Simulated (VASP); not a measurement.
# Al2Cu (I4/mcm) in VASP: settings compared

Aim: see how the results for Al2Cu move with the level of theory and the settings. Levels: LDA, PBEsol. Tasks: single point.

Everything below comes from runs of VASP 6.6.1. Logs are shortened: lines on timing, memory, paths and dates and some standing lists are left out, and cuts for length are marked.

### Step 1. The cell of the first run

The structure is tetragonal, space group I4/mcm (No. 140). Conventional cell: a = 6.050 Å, b = 6.050 Å, c = 4.887 Å, α = 90.00°, β = 90.00°, γ = 90.00°. Al (site symmetry m2m) has 4 Cu at 2.58 Å and 11 Al at 2.72 to 3.22 Å within 3.4 Å. Cu (site symmetry 422) has 2 Cu at 2.44 Å and 8 Al at 2.58 Å within 3.2 Å.

### Step 2. Single point, LDA

Input file INCAR:

```
  PREC = Accurate
  ENCUT = 600
  EDIFF = 1E-6
  ISMEAR = 1
  SIGMA = 0.1
  LREAL = False
  LASPH = True
  NELM = 120
  ALGO = Normal
  ISIF = 2
  LWAVE = False
  LCHARG = False
  NBANDS = 46
  GGA_COMPAT = False
```

Input file KPOINTS:

```
Automatic mesh
0
Gamma
  3 3 4
```

Input file POSCAR:

```
Al2Cu
1.0
    6.0499377489      0.0000000000      0.0000000000
    0.0000000000      6.0499377489      0.0000000000
    0.0000000000      0.0000000000      4.8865949180
Al Cu
8 4
Direct
    0.1588127017      0.3411872983      0.0000000000
    0.6588127017      0.8411872983      0.5000000000
    0.1588127017      0.6588127017      0.5000000000
    0.6588127017      0.1588127017      0.0000000000
    0.3411872983      0.8411872983      0.0000000000
    0.8411872983      0.3411872983      0.5000000000
    0.3411872983      0.1588127017      0.5000000000
    0.8411872983      0.6588127017      0.0000000000
    0.0000000000      0.0000000000      0.7500000000
    0.5000000000      0.5000000000      0.2500000000
    0.0000000000      0.0000000000      0.2500000000
    0.5000000000      0.5000000000      0.7500000000
```

Potentials or basis: VASP PAW LDA potentials, release 64 (Al, Cu).

On the command line:

```bash
$ cat potpaw_LDA.64/Al/POTCAR potpaw_LDA.64/Cu/POTCAR > POTCAR
$ mpirun -np 1 vasp_std > vasp.out
```

OUTCAR:

```text
PREC = Accurate
   ENCUT = 600
   EDIFF = 1E-6
   ISMEAR = 1
   LREAL = False
   LASPH = True
   NELM = 120
   ISIF = 2

 ion  position               nearest neighbor table
   1  0.159  0.341  0.000-   9 2.58  10 2.58  11 2.58  12 2.58   8 2.72   7 2.90   7 2.90   6 3.11
                             3 3.11   6 3.11   3 3.11   4 3.22   5 3.22   5 3.22   4 3.22
   2  0.659  0.841  0.500-   9 2.58  10 2.58  11 2.58  12 2.58   7 2.72   8 2.90   8 2.90   5 3.11
                             4 3.11   5 3.11   4 3.11   6 3.22   3 3.22   6 3.22   3 3.22
   3  0.159  0.659  0.500-   9 2.58  10 2.58  11 2.58  12 2.58   6 2.72   5 2.90   5 2.90   8 3.11
                             1 3.11   1 3.11   8 3.11   2 3.22   7 3.22   7 3.22   2 3.22
   4  0.659  0.159  0.000-   9 2.58  10 2.58  11 2.58  12 2.58   5 2.72   6 2.90   6 2.90   7 3.11
                             2 3.11   2 3.11   7 3.11   8 3.22   1 3.22   8 3.22   1 3.22
   5  0.341  0.841  0.000-   9 2.58  10 2.58  11 2.58  12 2.58   4 2.72   3 2.90   3 2.90   7 3.11
                             2 3.11   2 3.11   7 3.11   8 3.22   1 3.22   1 3.22   8 3.22
   6  0.841  0.341  0.500-   9 2.58  10 2.58  11 2.58  12 2.58   3 2.72   4 2.90   4 2.90   8 3.11
                             1 3.11   1 3.11   8 3.11   2 3.22   7 3.22   2 3.22   7 3.22
   7  0.341  0.159  0.500-   9 2.58  10 2.58  11 2.58  12 2.58   2 2.72   1 2.90   1 2.90   5 3.11
                             4 3.11   4 3.11   5 3.11   6 3.22   3 3.22   3 3.22   6 3.22
   8  0.841  0.659  0.000-   9 2.58  10 2.58  11 2.58  12 2.58   1 2.72   2 2.90   2 2.90   6 3.11
                             3 3.11   3 3.11   6 3.11   4 3.22   5 3.22   4 3.22   5 3.22
   9  0.000  0.000  0.750-  11 2.44  11 2.44   3 2.58   4 2.58   5 2.58   6 2.58   7 2.58   8 2.58
                             1 2.58   2 2.58
  10  0.500  0.500  0.250-  12 2.44  12 2.44   3 2.58   4 2.58   5 2.58   6 2.58   7 2.58   8 2.58
                             1 2.58   2 2.58
  11  0.000  0.000  0.250-   9 2.44   9 2.44   3 2.58   4 2.58   5 2.58   6 2.58   7 2.58   8 2.58
                             1 2.58   2 2.58
  12  0.500  0.500  0.750-  10 2.44  10 2.44   3 2.58   4 2.58   5 2.58   6 2.58   7 2.58   8 2.58
                             1 2.58   2 2.58

  LATTYP: Found a simple tetragonal cell.
 ALAT       =     6.0499377489
 C/A-ratio  =     0.8077099502

  Lattice vectors:

 A1 = (   6.0499377489,   0.0000000000,   0.0000000000)
 A2 = (   0.0000000000,   6.0499377489,   0.0000000000)
 A3 = (   0.0000000000,   0.0000000000,   4.8865949180)

Analysis of symmetry for initial positions (statically):
=====================================================================
 Subroutine PRICEL returns following result:

  LATTYP: Found a body centered tetragonal cell.
 ALAT       =     6.0499377489
 C/A-ratio  =     0.8077099502

  Lattice vectors:

 A1 = (   3.0249688744,  -3.0249688744,  -2.4432974590)
[... 148 lines left out ...]
   IALGO  =     38    algorithm
   IMIX   =      4    mixing-type and parameters
     AMIX     =   0.40;   BMIX     =  1.00
     AMIX_MAG =   1.60;   BMIX_MAG =  1.00
  volume/ion in A,a.u.               =      14.90       100.58
  Fermi-wavevector in a.u.,A,eV,Ry     =   1.185974  2.241165 19.137054  1.406534
  Thomas-Fermi vector in A             =   2.322156
   LORBIT       =      0    0 simple, 1 ext, 2 COOP (PROOUT), +10 PAW based schemes
   GGA     = CA    functional components
   LHFCALC =     F    Hartree Fock is set to
   AEXX    =    0.0000 exact exchange contribution
   IVDW    =     0    specifies the selected vdW correction
   LEPSILON=     F    determine dielectric tensor
   LRPA    =     F    only Hartree local field effects (RPA)
 non-spin polarized calculation
 Methfessel and Paxton  Order N= 1 SIGMA  =   0.10
  energy-cutoff  :      600.00
  volume of cell :      178.86
 maximum number of plane-waves:      5994
   NGX = 25   NGY = 25   NGZ = 19

 number of electron      68.0000011 magnetization

 Free energy of the ion-electron system (eV)
  ---------------------------------------------------
  ext. energy  EPLUGINS =         0.00000000
  ---------------------------------------------------
  free energy    TOTEN  =       -54.30230615 eV

  energy without entropy =      -54.28667439  energy(sigma->0) =      -54.29709556

 E-fermi :   7.8828     XC(G=0): -11.0568

 val. band max:        7.8801446898   @ k =   0.3333   0.0000   0.2500
 cond. band min:       7.8857645060   @ k =   0.3333   0.3333   0.5000
 fundamental gap:      0.0056198163
 Fermi energy:         7.8828427421

 k-point     1 :       0.0000    0.0000    0.0000
  band No.  band energies     occupation
      1      -2.9591      2.00000
      2       0.8213      2.00000
      3       0.8517      2.00000
      4       1.0138      2.00000
      5       1.0138      2.00000
      6       2.4214      2.00000
[... 430 lines left out ...]
     45      12.2375      0.00000
     46      12.2375      0.00000

------------------------ aborting loop because EDIFF is reached ----------------------------------------

  FORCE on cell =-STRESS in cart. coord.  units (eV):
  Direction    XX          YY          ZZ          XY          YZ          ZX
  --------------------------------------------------------------------------------------
  -------------------------------------------------------------------------------------
  Total       -6.8694026     -6.8694026     -5.1800768      0.0000000     -0.0000000      0.0000000
  in kB      -61.5348866    -61.5348866    -46.4022061      0.0000000     -0.0000000      0.0000000
  external PRESSURE =     -56.4906598 kB  Pullay stress =       0.0000000 kB

 VOLUME and BASIS-vectors are now :
 -----------------------------------------------------------------------------
  energy-cutoff  :      600.00
  volume of cell :      178.86
      direct lattice vectors                 reciprocal lattice vectors
     6.049937749  0.000000000  0.000000000     0.165290957  0.000000000  0.000000000
     0.000000000  6.049937749  0.000000000     0.000000000  0.165290957  0.000000000
     0.000000000  0.000000000  4.886594918     0.000000000  0.000000000  0.204641477

 POSITION                                       TOTAL-FORCE (eV/Angst)
 -----------------------------------------------------------------------------------
      0.96081      2.06416      0.00000         0.084115     -0.084115     -0.000000
      3.98578      5.08913      2.44330         0.084115     -0.084115     -0.000000
      0.96081      3.98578      2.44330         0.084115      0.084115      0.000000
      3.98578      0.96081      0.00000         0.084115      0.084115      0.000000
      2.06416      5.08913      0.00000        -0.084115     -0.084115     -0.000000
      5.08913      2.06416      2.44330        -0.084115     -0.084115     -0.000000
      2.06416      0.96081      2.44330        -0.084115      0.084115     -0.000000
      5.08913      3.98578      0.00000        -0.084115      0.084115     -0.000000
      0.00000      0.00000      3.66495        -0.000000      0.000000      0.000000
      3.02497      3.02497      1.22165        -0.000000     -0.000000      0.000000
      0.00000      0.00000      1.22165        -0.000000      0.000000      0.000000
      3.02497      3.02497      3.66495        -0.000000      0.000000      0.000000
 -----------------------------------------------------------------------------------
    total drift:                                0.000000     -0.000000     -0.000000

  FREE ENERGIE OF THE ION-ELECTRON SYSTEM (eV)
  ---------------------------------------------------
  free  energy   TOTEN  =       -54.3023061475 eV

  energy  without entropy=      -54.2866743893  energy(sigma->0) =      -54.29709556
```

OSZICAR:

```text
N       E                     dE             d eps       ncg     rms          rms(c)
DAV:   1     0.485970903414E+03    0.48597E+03   -0.29123E+04   828   0.189E+03
DAV:   2    -0.116717499234E+02   -0.49764E+03   -0.48014E+03   828   0.383E+02
DAV:   3    -0.611225880348E+02   -0.49451E+02   -0.45263E+02   970   0.151E+02
DAV:   4    -0.636443626994E+02   -0.25218E+01   -0.24823E+01  1328   0.366E+01
DAV:   5    -0.636813039586E+02   -0.36941E-01   -0.36913E-01  1312   0.521E+00    0.302E+01
DAV:   6    -0.744258656083E+02   -0.10745E+02   -0.27071E+02  1066   0.319E+02    0.255E+01
DAV:   7    -0.553930406530E+02    0.19033E+02   -0.66499E+01  1090   0.125E+02    0.657E+00
DAV:   8    -0.543476681247E+02    0.10454E+01   -0.71800E+00  1304   0.414E+01    0.144E+00
DAV:   9    -0.543062037821E+02    0.41464E-01   -0.46331E-01  1208   0.353E+00    0.567E-01
DAV:  10    -0.543118412524E+02   -0.56375E-02   -0.21559E-02  1344   0.203E+00    0.735E-01
DAV:  11    -0.543025584854E+02    0.92828E-02   -0.21578E-02  1306   0.303E+00    0.143E-01
DAV:  12    -0.543023224872E+02    0.23600E-03   -0.30101E-03  1296   0.548E-01    0.410E-02
DAV:  13    -0.543023190579E+02    0.34293E-05   -0.11920E-04  1146   0.858E-02    0.209E-02
DAV:  14    -0.543023058781E+02    0.13180E-04   -0.55558E-05  1296   0.146E-01    0.759E-03
DAV:  15    -0.543023061475E+02   -0.26934E-06   -0.68264E-06  1044   0.443E-02
   1 F= -.54302306E+02 E0= -.54297096E+02  d E =-.156318E-01
```

Wall time 1.9 min (1 thread of Intel Xeon (Emerald Rapids), shared host); peak memory 0.27 GiB.

What came out:

| Quantity | Value |
| --- | --- |
| Free energy | -54.3023 eV |
| Pressure | -5.6 GPa |
| Largest force | 0.119 eV/Å |
| Band gap on the k mesh | zero (bands 34 and 35 overlap by 1.15 eV) |

Forces on the atoms (eV/Å):
```
Al   0.084 -0.084  0.000
Al   0.084 -0.084  0.000
Al   0.084  0.084  0.000
Al   0.084  0.084  0.000
Al  -0.084 -0.084  0.000
Al  -0.084 -0.084  0.000
Al  -0.084  0.084  0.000
Al  -0.084  0.084  0.000
Cu   0.000  0.000  0.000
Cu   0.000  0.000  0.000
Cu   0.000  0.000  0.000
Cu   0.000  0.000  0.000
```

Levels at points of the mesh, in eV from the Fermi level:
```csv
k point,band 32,band 33,band 34,band 35,band 36,band 37,band 38,band 39
"(0.00, 0.00, 0.00)",-1.30,-1.30,-0.93,-0.57,-0.01,1.25,1.25,1.46
"(0.00, 0.00, 0.50)",-0.90,-0.87,-0.87,-0.87,-0.87,0.05,0.05,3.19
```

Caveat: the cell stands under tension.

### Step 3. Single point, PBEsol

Input file INCAR:

```
ALGO = Normal ; EDIFF = 1E-6
ENCUT = 600 ; GGA = PS
GGA_COMPAT = F ; ISIF = 2
ISMEAR = 1 ; LASPH = T
LCHARG = F ; LREAL = F
LWAVE = F ; NBANDS = 46
NELM = 120 ; PREC = Accurate
SIGMA = 0.1
```

Input file KPOINTS:

```
k-points
0
Gamma
  3 3 4
```

POSCAR is that of step 2.

Potentials or basis: VASP PAW PBE potentials, release 64 (Al, Cu).

On the command line:

```bash
$ cat potpaw_PBE.64/Al/POTCAR potpaw_PBE.64/Cu/POTCAR > POTCAR
$ mpirun -np 1 vasp_std > vasp.out
```

Run time: 2 min. Hardware: 1 thread of Intel Xeon (Emerald Rapids), shared host; peak memory 0.31 GiB.

The run converged. Its results:

```
Free energy            : -51.8952 eV
Pressure               : -2.7 GPa
Largest force          : 0.079 eV/Å
Band gap on the k mesh : zero (bands 34 and 35 overlap by 1.17 eV)
```

Forces in eV/Å, atoms in the order of the input:
```
Al   0.056 -0.056  0.000
Al   0.056 -0.056  0.000
Al   0.056  0.056  0.000
Al   0.056  0.056  0.000
Al  -0.056 -0.056  0.000
Al  -0.056 -0.056  0.000
Al  -0.056  0.056  0.000
Al  -0.056  0.056  0.000
Cu   0.000  0.000  0.000
Cu   0.000  0.000  0.000
Cu   0.000  0.000  0.000
Cu   0.000  0.000  0.000
```

Stress tensor (GPa, compression positive):
```
-3.08  0.00  0.00
 0.00 -3.08  0.00
 0.00  0.00 -2.04
```

Levels at points of the mesh, in eV from the Fermi level:
```csv
k point,band 31,band 32,band 33,band 34,band 35,band 36,band 37,band 38
"(0.00, 0.00, 0.00)",-1.52,-1.33,-1.33,-0.96,-0.49,-0.06,1.28,1.28
"(0.00, 0.00, 0.50)",-0.90,-0.90,-0.88,-0.88,-0.88,-0.88,0.07,0.07
```

Caveat: the PAW data sets were made with another functional, which shifts forces and pressure a little.
